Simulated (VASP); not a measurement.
Input of a VASP 6.6.1 run:

Contents of INCAR:

```
SYSTEM = Si2C3
PREC = Accurate
ENCUT = 600
EDIFF = 1E-7
ISMEAR = 0
SIGMA = 0.2
LREAL = .False.
LASPH = .True.
NELM = 100
ALGO = Normal
ISIF = 3
LWAVE = .False.
LCHARG = .False.
GGA = PE
IBRION = 2
NSW = 80
EDIFFG = -0.025
```

Contents of KPOINTS:

```
regular mesh
0
Gamma
  12 12 1
  0 0 0
```

The input POSCAR:

```
Si2C3
1.0
    2.5996390103      0.0419052976     -0.0155441945
   -1.2635284529      2.2464854430      0.0625638168
   -0.1371411245      0.5581922235     22.6636874152
Si C
4 6
Direct
    0.6615261931      0.3888741091      0.1950249045
    0.7943802743      0.4299602808      0.3046500372
    0.2809369209      0.6793662253      0.6943115718
    0.4100873810      0.6336294412      0.7953737476
    0.6293952223      0.3398235452      0.7585618601
    0.6131273167      0.3510020280     -0.0027907993
    0.6195630959      0.2986894618      0.5045507644
    0.2624378782      0.6376802304      0.9944484176
    0.3519606142      0.5008509700      0.2534242160
    0.3765851034      0.7401237082      0.5024452802
```

Potentials or basis: VASP PAW PBE potentials, release 64 (Si, C).

Command:

```sh
$ cat potpaw_PBE.64/Si/POTCAR potpaw_PBE.64/C/POTCAR > POTCAR
$ mpirun -np 1 vasp_std > vasp.out
```

Q: What does it give for the space group after relaxing (to 0.05 Å)?

A: P1 (No. 1).

Q: Predict the relaxed volume.

A: 13.55 Å³/atom.

Q: Estimate the relaxed cell.

A: a = 2.626 Å, b = 2.626 Å, c = 22.740 Å, α = 87.26°, β = 94.10°, γ = 120.02°.

Q: Predict the band gap on the k mesh.

A: Zero (band 20 reaches 5.68 eV, above the bottom of band 21 at 4.64 eV).

The path:
| step | energy change (eV) | largest force (eV/Å) | pressure (GPa) | volume (Å³) |
| --- | --- | --- | --- | --- |
| 1 | 0.0000 | 19.4869 | 23.21 | 133.47 |
| 2 | 2.3717 | 4.3564 | -11.69 | 173.24 |
| 3 | 0.5617 | 3.8007 | -12.21 | 166.50 |
| 4 | -1.2045 | 3.5325 | -12.24 | 160.47 |
| 5 | -4.6168 | 3.8194 | -7.73 | 146.68 |
| 6 | -4.9806 | 3.1398 | -0.46 | 140.01 |
| 7 | -5.0377 | 2.8436 | -3.46 | 142.18 |
| 8 | -5.0432 | 2.8410 | -2.86 | 141.70 |
| 9 | -5.2683 | 4.3327 | -0.43 | 138.30 |
| 10 | -5.4672 | 1.1470 | -2.21 | 139.65 |
| 11 | -5.6798 | 0.7539 | 1.40 | 135.97 |
| 12 | -5.6876 | 0.7331 | 2.40 | 135.14 |
| 13 | -5.7983 | 1.0285 | 0.29 | 136.42 |
| 14 | -5.8049 | 1.2129 | -0.27 | 136.81 |
| 15 | -5.9088 | 0.7818 | -1.12 | 137.18 |
| 16 | -5.9225 | 0.7640 | -1.37 | 137.35 |
| 17 | -5.9762 | 0.5636 | 0.02 | 136.08 |
| 18 | -5.9770 | 0.5714 | -0.14 | 136.21 |
| 19 | -6.0084 | 0.3694 | -0.02 | 135.96 |
| 20 | -6.0184 | 0.3968 | 0.17 | 135.71 |
| 21 | -6.0377 | 0.4078 | -0.04 | 135.78 |
| 22 | -6.0489 | 0.5936 | -0.30 | 135.89 |
| 23 | -6.0577 | 0.4668 | -0.30 | 135.85 |
| 24 | -6.0728 | 0.4641 | -0.25 | 135.72 |
| 25 | -6.0733 | 0.4877 | -0.23 | 135.68 |
| 26 | -6.0845 | 0.3634 | -0.11 | 135.56 |
| 27 | -6.0966 | 0.2180 | 0.26 | 135.23 |
| 28 | -6.1005 | 0.1870 | 0.05 | 135.38 |
| 29 | -6.1027 | 0.2280 | -0.26 | 135.61 |
| 30 | -6.1056 | 0.1333 | -0.24 | 135.59 |
| 31 | -6.1077 | 0.0714 | -0.19 | 135.54 |
| 32 | -6.1083 | 0.0534 | -0.01 | 135.40 |
| 33 | -6.1084 | 0.0414 | 0.11 | 135.31 |
| 34 | -6.1085 | 0.0264 | 0.03 | 135.37 |
| 35 | -6.1086 | 0.0237 | -0.07 | 135.45 |

Run time: the PBE cell relaxation behind this (10 atoms in its input) took 71 min of wall time on one MPI rank of Intel Xeon 6975P-C (Granite Rapids). The host was shared, so the time is rough.
